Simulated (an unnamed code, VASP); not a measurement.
One calculation of KTaO3, two programs

POSCAR

```
KTaO3
1.0
    4.1874526027     -0.8374905205     -0.8374905205
   -0.8374905205      4.1874526027     -0.8374905205
   -0.8374905205     -0.8374905205      4.1874526027
K Ta O
1 1 3
Direct
    0.5000000000      0.5000000000      0.5000000000
    0.0000000000      0.0000000000      0.0000000000
    0.5000000000      0.0000000000      0.0000000000
    0.0000000000      0.5000000000      0.0000000000
    0.0000000000      0.0000000000      0.5000000000
```

The input INCAR.step1:

```
SYSTEM = KTaO3
PREC     = Accurate       ! precision mode
ENCUT    = 520            ! plane-wave cutoff, eV
ISMEAR   = 0              ! smearing method
SIGMA    = 0.05           ! smearing width, eV
LREAL    = .FALSE.        ! projectors in reciprocal space
LASPH    = .TRUE.         ! aspherical terms in the spheres
NELM     = 60             ! most SCF steps
NBANDS   = 27             ! bands
GGA      = PE             ! functional
ALGO     = Normal         ! electronic algorithm
EDIFF    = 1E-4           ! SCF threshold, eV
LWAVE    = .TRUE.         ! write WAVECAR
LCHARG   = .FALSE.        ! write CHGCAR
```

Contents of INCAR.step2:

```
SYSTEM = KTaO3
PREC     = Accurate       ! precision mode
ENCUT    = 520            ! plane-wave cutoff, eV
EDIFF    = 1E-7           ! SCF threshold, eV
ISMEAR   = 0              ! smearing method
SIGMA    = 0.05           ! smearing width, eV
LREAL    = .FALSE.        ! projectors in reciprocal space
LASPH    = .TRUE.         ! aspherical terms in the spheres
NELM     = 60             ! most SCF steps
ALGO     = Normal         ! electronic algorithm
ISIF     = 2              ! what is computed and relaxed
LWAVE    = .FALSE.        ! write WAVECAR
LCHARG   = .FALSE.        ! write CHGCAR
METAGGA  = R2SCAN         ! meta-GGA
LMIXTAU  = .TRUE.       
NBANDS   = 27             ! bands
ISTART   = 1
```

KPOINTS

```
Automatic mesh
0
G
  6 6 6
  0 0 0
```

Input for the unnamed code:

```yaml
crystal:
  lattice:
    - [4.1874526027, -0.8374905205, -0.8374905205]
    - [-0.8374905205, 4.1874526027, -0.8374905205]
    - [-0.8374905205, -0.8374905205, 4.1874526027]
  atoms:
    - { symbol: K, position: [0.5, 0.5, 0.5] }
    - { symbol: Ta, position: [0.0, 0.0, 0.0] }
    - { symbol: O, position: [0.5, 0.0, 0.0] }
    - { symbol: O, position: [0.0, 0.5, 0.0] }
    - { symbol: O, position: [0.0, 0.0, 0.5] }
basis:
  ecutwfc: 500
kpoints:
  mp_grid: { grid: [6, 6, 6] }
hamiltonian:
  xc: r2scan
scf:
  occupations: { method: gaussian, width: 0.05 }
output:
  forces: true
  stress: true
  eigenvalues: true
```

Alike in both runs: task single point; functional r2SCAN; k mesh 6 × 6 × 6; occupations gaussian, width 0.05 eV; no spin polarisation.

|  | VASP | unnamed code |
| --- | --- | --- |
| version | VASP 6.6.1 | unnamed code |
| potentials or method | VASP PAW PBE potentials, release 64 (K_sv, Ta_pv, O) | scalar-relativistic, plane waves, PAW |
| plane-wave cutoff (eV) | 520 | 500 |
| valence electrons in the cell | 38 | 40 |

The unnamed code gave:

| Quantity | Value |
| --- | --- |
| gap on the k mesh at the Fermi level (eV) | none |
| pressure (GPa) | 5.1 |
| traceless stress, the component that is largest in VASP (GPa) | 44.56 |

**Question.** Which values does VASP return?

**Answer.** gap on the k mesh at the Fermi level (eV): none; pressure (GPa): 7.0; traceless stress, the component that is largest in VASP (GPa): 45.41.

VASP's potentials were made for PBE, not for r2SCAN. A gap of «none» marks a metal or a gap that the smearing closes. VASP's potentials hold 38 valence electrons a cell and the unnamed code's 40, so a difference there can come from the potentials and not from the codes.

Neither program's run includes spin-orbit coupling.

Time and hardware:

|  | unnamed code | VASP |
| --- | --- | --- |
| wall time | 7.2 s | not given |
| run on | 1 thread | 1 core |
| processor | virtual AMD Turin (Zen 5) | Intel Xeon 6975P-C (Granite Rapids) |
| launch command | `dft run input.yaml --threads 1 --pin off --max-ram 2560MiB --backend cpu --events-out ev --progress --plain --runs-dir out` | `mpirun -np 1 vasp_std > vasp.out` |

Each time is that of a single run on a shared host, so it is rough. A time includes anything else that the run computed. The unnamed code was a development build.
